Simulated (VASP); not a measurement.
Set up this calculation in VASP 6.6.1, as the native input.

```yaml
Task: single point
Functional: PBE
Potentials_or_basis: VASP PAW PBE potentials, release 64 (Ba_sv, Te)
Cutoff: 520 eV
k_mesh: 6 × 6 × 4
Occupations: fermi-dirac, width 0.02 eV
Spin: no spin polarisation
Dipole_correction: no
Further_INCAR_settings: ALGO = Normal; EDIFF = 1e-07; NBANDS = 24
```

The structure of BaTe lies in POSCAR:

```
BaTe
1.0
    5.9721823866      0.0000000000      0.0000000000
   -2.9860911933      5.1720616628      0.0000000000
    0.0000000000      0.0000000000      6.8944287859
Ba Te
2 2
Direct
    0.3333333333      0.6666666667     -0.0625000000
    0.6666666667      0.3333333333      0.4375000000
    0.3333333333      0.6666666667      0.4375000000
    0.6666666667      0.3333333333      0.9375000000
```

This cell differs from its parent crystal: uniaxial z strain -1.6%.

One way to write it, as run:

INCAR

```
SYSTEM = BaTe
ALGO = Normal
EDIFF = 1E-7
ENCUT = 520
GGA = PE
ISIF = 2
ISMEAR = -1
LASPH = .TRUE.
LCHARG = .FALSE.
LREAL = .FALSE.
LWAVE = .FALSE.
NBANDS = 24
NELM = 100
PREC = Accurate
SIGMA = 0.02
```

KPOINTS

```
k-points
0
G
  6 6 4
  0 0 0
```

Potentials or basis: VASP PAW PBE potentials, release 64 (Ba_sv, Te).

Launch:

```console
$ cat potpaw_PBE.64/Ba_sv/POTCAR potpaw_PBE.64/Te/POTCAR > POTCAR
$ mpirun -np 1 vasp_std > vasp.out
```

It gave:

| Property | Result |
| --- | --- |
| Pressure | 0.7 GPa |
| Band gap on the k mesh | 1.83 eV (least direct gap 2.15 eV) |

Caveat: the cell differs from its parent crystal (uniaxial z strain -1.6%); the structure was generated, so it needn't be the stable form of BaTe; spin-orbit coupling is left out, which moves the levels of the heavy elements.

Wall time 6.6 min on 1 thread of AMD EPYC 7571, on a shared host, peak memory 0.36 GiB.
